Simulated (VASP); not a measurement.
Wanted: the native input for a VASP 6.6.1 run.

```yaml
Task: single point
Functional: PBE
Dispersion: D3(BJ)
Potentials_or_basis: VASP PAW PBE potentials, release 64 (Te, Pt)
Cutoff: 400 eV
k_mesh: 12 × 12 × 1
Occupations: gaussian, width 0.04 eV
Spin: no spin polarisation
Dipole_correction: yes
Further_INCAR_settings: ALGO = Normal; EDIFF = 1e-06; NBANDS = 18; NELMDL = -8
```

The structure of Te2Pt lies in POSCAR:

```
Te2Pt
1.0
    4.0685005302      0.0000000000      0.0000000000
   -2.0342502651      3.5234248145      0.0000000000
    0.0000000000      0.0000000000     22.6300000000
Te Pt
2 1
Direct
    0.3333333333      0.6666666667      0.3363239374
    0.6666666667      0.3333333333      0.4566565852
    0.0000000000      0.0000000000      0.3966399974
```

The input as run:

INCAR

```
SYSTEM = Te2Pt
PREC = Accurate
ENCUT = 400
EDIFF = 1E-6
ISMEAR = 0
SIGMA = 0.04
LREAL = .FALSE.
LASPH = .TRUE.
NELM = 120
ALGO = Normal
ISIF = 2
LWAVE = .FALSE.
LCHARG = .FALSE.
LDIPOL = .TRUE.
IDIPOL = 3
DIPOL = 0.5 0.5 0.397
GGA = PE
IVDW = 12
NBANDS = 18
GGA_COMPAT = .FALSE.
NELMDL = -8
```

KPOINTS

```
Automatic mesh
0
G
  12 12 1
  0 0 0
```

Potentials or basis: VASP PAW PBE potentials, release 64 (Te, Pt).

Launch:

```sh
$ cat potpaw_PBE.64/Te/POTCAR potpaw_PBE.64/Pt/POTCAR > POTCAR
$ mpirun -np 1 vasp_std > vasp.out
```

Results of the run:

The largest force is 0.060 eV/Å, the band gap on the k mesh is 0.85 eV (least direct gap 1.05 eV) and the dispersion energy per atom is -0.332 eV.

Caveat: spin-orbit coupling is left out, which moves the levels of the heavy elements.

It took 2.5 min on 1 thread of Intel Xeon 8481C, with other jobs on the host, peak memory 0.37 GiB.
